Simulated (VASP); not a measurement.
# Ga3As3CO in VASP: further runs, part 2 of 2

VASP 6.6.1.

## (3) Single point, PBE+D3(BJ)

File INCAR:

```
SYSTEM = Ga3As3CO
  PREC = Accurate
  ENCUT = 520
  EDIFF = 1E-6
  ISMEAR = 0
  SIGMA = 0.05
  LREAL = .False.
  LASPH = .True.
  NELM = 80
  ALGO = Normal
  ISIF = 2
  LWAVE = .False.
  LCHARG = .False.
  LDIPOL = .True.
  IDIPOL = 3
  DIPOL = 0.5 0.5 0.320
  GGA = PE
  IVDW = 12
  NBANDS = 42
```

File KPOINTS:

```
regular mesh
0
Gamma
  7 5 1
  0 0 0
```

File POSCAR:

```
Ga3As3CO
1.0
    4.0137031122      0.0000000000      0.0000000000
    0.0000000000      5.6762333766      0.0000000000
    0.0000000000      0.0000000000     23.3352699183
Ga As O C
3 3 1 1
Direct
    0.5000000000      0.5000000000      0.1714143446
    0.0000000000      0.0653835280      0.2680035050
    0.5000000000      0.4894639658      0.3228546360
    0.0000000000      0.2500000000      0.1714143446
    0.5000000000      0.8102208721      0.2504948971
    0.0000000000      0.2887573246      0.3593388869
    0.0000000000      0.5387573246      0.4836142868
    0.0000000000      0.5387573246      0.5328959109
```

Potentials or basis: VASP PAW PBE potentials, release 64 (Ga_d, As, O, C).

Launch:

```console
> cat potpaw_PBE.64/Ga_d/POTCAR potpaw_PBE.64/As/POTCAR potpaw_PBE.64/O/POTCAR potpaw_PBE.64/C/POTCAR > POTCAR
> mpirun -np 1 vasp_std > vasp.out
```

OUTCAR:

```text
SYSTEM = Ga3As3CO
   PREC = Accurate
   ENCUT = 520
   EDIFF = 1E-6
   ISMEAR = 0
   LREAL = .False.
   LASPH = .True.
   NELM = 80
   ISIF = 2
   GGA = PE
   IVDW = 12
 IVDW          = 12

 ion  position               nearest neighbor table
   1  0.500  0.500  0.171-   4 2.46   4 2.46   5 2.55
   2  0.000  0.065  0.268-   6 2.48   4 2.49   5 2.51   5 2.51
   3  0.500  0.489  0.323-   6 2.46   6 2.46   5 2.48
   4  0.000  0.250  0.171-   1 2.46   1 2.46   2 2.49
   5  0.500  0.810  0.250-   3 2.48   2 2.51   2 2.51   1 2.55
   6  0.000  0.289  0.359-   3 2.46   3 2.46   2 2.48
   7  0.000  0.539  0.484-   8 1.15
   8  0.000  0.539  0.533-   7 1.15

  LATTYP: Found a simple orthorhombic cell.
 ALAT       =     4.0137031122
 B/A-ratio  =     1.4142135624
 C/A-ratio  =     5.8139003474

  Lattice vectors:

 A1 = (   4.0137031122,   0.0000000000,   0.0000000000)
 A2 = (   0.0000000000,   5.6762333766,   0.0000000000)
 A3 = (   0.0000000000,   0.0000000000,  23.3352699183)

Analysis of symmetry for initial positions (statically):
=====================================================================
 Subroutine PRICEL returns:
 Original cell was already a primitive cell.

 Routine SETGRP: Setting up the symmetry group for a
 simple orthorhombic supercell.

 Subroutine GETGRP returns: Found  2 space group operations
 (whereof  2 operations were pure point group operations)
 out of a pool of  8 trial point group operations.

The static configuration has the point symmetry C_1h.

Analysis of symmetry for dynamics (positions and initial velocities):
=====================================================================
 Subroutine PRICEL returns:
 Original cell was already a primitive cell.

 Routine SETGRP: Setting up the symmetry group for a
 simple orthorhombic supercell.

 Subroutine GETGRP returns: Found  2 space group operations
 (whereof  2 operations were pure point group operations)
[... 132 lines left out ...]
 non-spin polarized calculation
 Gauss-broadening in eV      SIGMA  =   0.05
  energy-cutoff  :      520.00
  volume of cell :      531.64
 maximum number of plane-waves:     14367
 NGX is ok and might be reduce to    30

 dipolmoment           0.000000      0.000000     -0.006017 electrons x Angstroem

 number of electron      64.0000019 magnetization

 dipolmoment           0.000000      0.000000      0.041134 electrons x Angstroem

 Free energy of the ion-electron system (eV)
  ---------------------------------------------------
  ext. energy  EPLUGINS =         0.00000000
  ---------------------------------------------------
  free energy    TOTEN  =       -37.50175108 eV

  energy without entropy =      -37.50175108  energy(sigma->0) =      -37.50175108

 E-fermi :  -2.0463     XC(G=0):  -3.7829

 val. band max:       -2.2425549211   @ k =   0.0000   0.0000   0.0000
 cond. band min:      -1.8458728088   @ k =   0.4286   0.0000   0.0000
 fundamental gap:      0.3966821123
 Fermi energy:        -2.0463402730

 k-point     1 :       0.0000    0.0000    0.0000
  band No.  band energies     occupation
      1     -26.8116      2.00000
      2     -17.2316      2.00000
      3     -17.1607      2.00000
      4     -17.1474      2.00000
      5     -17.1266      2.00000
      6     -17.1104      2.00000
[... 529 lines left out ...]
     41       2.7632      0.00000
     42       3.1253      0.00000

------------------------ aborting loop because EDIFF is reached ----------------------------------------

 vacuum level on the upper side and lower side of the slab       (xc-potential included)         0.015        -0.302

 Edisp (eV)   -1.27584

 E8    (eV) :    -0.5778

  FORCE on cell =-STRESS in cart. coord.  units (eV):
  Direction    XX          YY          ZZ          XY          YZ          ZX
  --------------------------------------------------------------------------------------
  -------------------------------------------------------------------------------------
  Total      -2.12499    -2.56018    -0.35963     0.00000     0.22596     0.00000
  in kB      -6.40398    -7.71546    -1.08379     0.00000     0.68097     0.00000
  external pressure =       -5.07 kB  Pullay stress =        0.00 kB

 VOLUME and BASIS-vectors are now :
 -----------------------------------------------------------------------------
  energy-cutoff  :      520.00
  volume of cell :      531.64
      direct lattice vectors                 reciprocal lattice vectors
     4.013703112  0.000000000  0.000000000     0.249146479  0.000000000  0.000000000
     0.000000000  5.676233377  0.000000000     0.000000000  0.176173165  0.000000000
     0.000000000  0.000000000 23.335269918     0.000000000  0.000000000  0.042853586

 POSITION                                       TOTAL-FORCE (eV/Angst)
 -----------------------------------------------------------------------------------
      2.00685      2.83812      4.00000         0.000000     -0.316905      1.034356
      0.00000      0.37113      6.25393         0.000000      0.007771      0.022703
      2.00685      2.77831      7.53390         0.000000      0.002790     -0.001733
      0.00000      1.41906      4.00000         0.000000      0.312273     -1.074756
      2.00685      4.59900      5.84537         0.000000     -0.000013     -0.014968
      0.00000      1.63905      8.38527         0.000000     -0.090240     -0.076621
      0.00000      3.05811     11.28527         0.000000      0.101100      0.798646
      0.00000      3.05811     12.43527         0.000000     -0.016775     -0.687628
 -----------------------------------------------------------------------------------
    total drift:                                0.000000     -0.000950     -0.001937

  FREE ENERGIE OF THE ION-ELECTRON SYSTEM (eV)
  ---------------------------------------------------
  free  energy   TOTEN  =       -38.7775891522 eV

  energy  without entropy=      -38.7775891519  energy(sigma->0) =      -38.77758915

 vacuum level on the upper side and lower side of the slab         2.634         2.306
```

OSZICAR:

```text
N       E                     dE             d eps       ncg     rms          rms(c)
DAV:   1     0.470098972502E+03    0.47010E+03   -0.26376E+04  1120   0.136E+03
DAV:   2     0.356574251354E+02   -0.43444E+03   -0.41412E+03  1252   0.313E+02
DAV:   3    -0.349560372254E+02   -0.70613E+02   -0.69090E+02  1302   0.128E+02
DAV:   4    -0.391304570753E+02   -0.41744E+01   -0.41397E+01  1438   0.332E+01
[... 14 lines left out ...]
DAV:  19    -0.375017328543E+02   -0.12709E-04   -0.91314E-07   868   0.558E-03    0.888E-04
DAV:  20    -0.375017446522E+02   -0.11798E-04   -0.98855E-07   794   0.584E-03    0.503E-04
DAV:  21    -0.375017470355E+02   -0.23832E-05   -0.17114E-07   790   0.588E-03    0.332E-04
DAV:  22    -0.375017504130E+02   -0.33776E-05   -0.38939E-07   812   0.230E-03    0.192E-04
DAV:  23    -0.375017510772E+02   -0.66421E-06   -0.38326E-08   784   0.161E-03
   1 F= -.38777589E+02 E0= -.38777589E+02  d E =-.333667E-09
```

stdout:

```text
POSCAR found type information on POSCAR GaAsO C
 POSCAR found :  4 types and       8 ions
 scaLAPACK will be used
 LDA part: xc-table for (Slater+PW92), standard interpolation
 POSCAR, INCAR and KPOINTS ok, starting setup
 FFT: planning ... GRIDC
 FFT: planning ... GRID_SOFT
 FFT: planning ... GRID
 WAVECAR not read
 entering main loop
```

Wall time 7.4 min (1 thread of Intel Xeon (Emerald Rapids), shared host); peak memory 0.66 GiB.

Results:

```yaml
Free_energy: -38.7776 eV
Largest_force: 1.119 eV/Å
Band_gap_on_the_k_mesh: 0.40 eV (least direct gap 0.75 eV)
Dispersion_energy_per_atom: -0.159 eV
```

Forces on the atoms (eV/Å):
```
Ga   0.000 -0.317  1.034
Ga   0.000  0.008  0.023
Ga   0.000  0.003 -0.002
As   0.000  0.312 -1.075
As   0.000  0.000 -0.015
As   0.000 -0.090 -0.077
O    0.000  0.101  0.799
C    0.000 -0.017 -0.688
```

## (4) Single point, PBE+D3(BJ)

File INCAR:

```
ALGO = Normal
DIPOL = 0.5 0.5 0.320
EDIFF = 1E-6
ENCUT = 520
GGA = PE
IDIPOL = 3
ISIF = 2
ISMEAR = 0
IVDW = 12
LASPH = T
LCHARG = F
LDIPOL = T
LREAL = F
LWAVE = F
NBANDS = 42
NELM = 80
PREC = Accurate
SIGMA = 0.05
```

File KPOINTS:

```
k-points
0
Gamma
  7 5 1
```

POSCAR, as its differences from that of step 3:

```diff
@@ -14,3 +14,3 @@
     0.0000000000      0.2887573246      0.3593388869
-    0.0000000000      0.5387573246      0.4836142868
-    0.0000000000      0.5387573246      0.5328959109
+    0.0000000000      1.0387573246      0.4836142868
+    0.0000000000      1.0387573246      0.5328959109
```

Launch:

```console
> cat potpaw_PBE.64/Ga_d/POTCAR potpaw_PBE.64/As/POTCAR potpaw_PBE.64/O/POTCAR potpaw_PBE.64/C/POTCAR > POTCAR
> mpirun -np 1 vasp_std > vasp.out
```

Run time: 7 min. Hardware: 1 thread of Intel Xeon (Emerald Rapids), shared host; peak memory 0.66 GiB.

Results (log left out):

| Property | Result |
| --- | --- |
| Free energy | -38.7544 eV |
| Largest force | 1.111 eV/Å |
| Band gap on the k mesh | 0.40 eV (least direct gap 0.76 eV) |
| Dispersion energy per atom | -0.159 eV |

Forces in eV/Å, atoms in the order of the input:
```
Ga   0.000 -0.314  1.024
Ga   0.000 -0.002  0.006
Ga   0.000  0.004 -0.021
As   0.000  0.322 -1.063
As   0.000  0.021 -0.008
As   0.000  0.070 -0.090
O    0.000 -0.124  0.843
C    0.000  0.023 -0.691
```

Levels at points of the mesh, in eV from the valence-band top:
```
           k point  band 30  band 31  band 32  band 33  band 34  band 35
(0.00, 0.00, 0.00)    -0.89    -0.85     0.00     0.76     1.63     2.26
```

## (5) The runs side by side

| cell | gap on the mesh (eV) | largest force (eV/Å) |
| --- | --- | --- |
| as given, atomic positions A | 0.40 | 1.11 |
| as given, atomic positions B | 0.40 | 1.12 |
| as given, atomic positions C | 0.40 | 1.11 |

Alike in all rows: task single point; level PBE+D3(BJ); potentials or basis VASP PAW PBE potentials, release 64 (Ga_d, As, O, C); no spin polarisation; k mesh 7 × 5 × 1; cutoff (eV) 520; smearing gaussian 0.05 eV.

Total energies depend on the potentials used, so only differences within one code and one set of settings carry meaning.
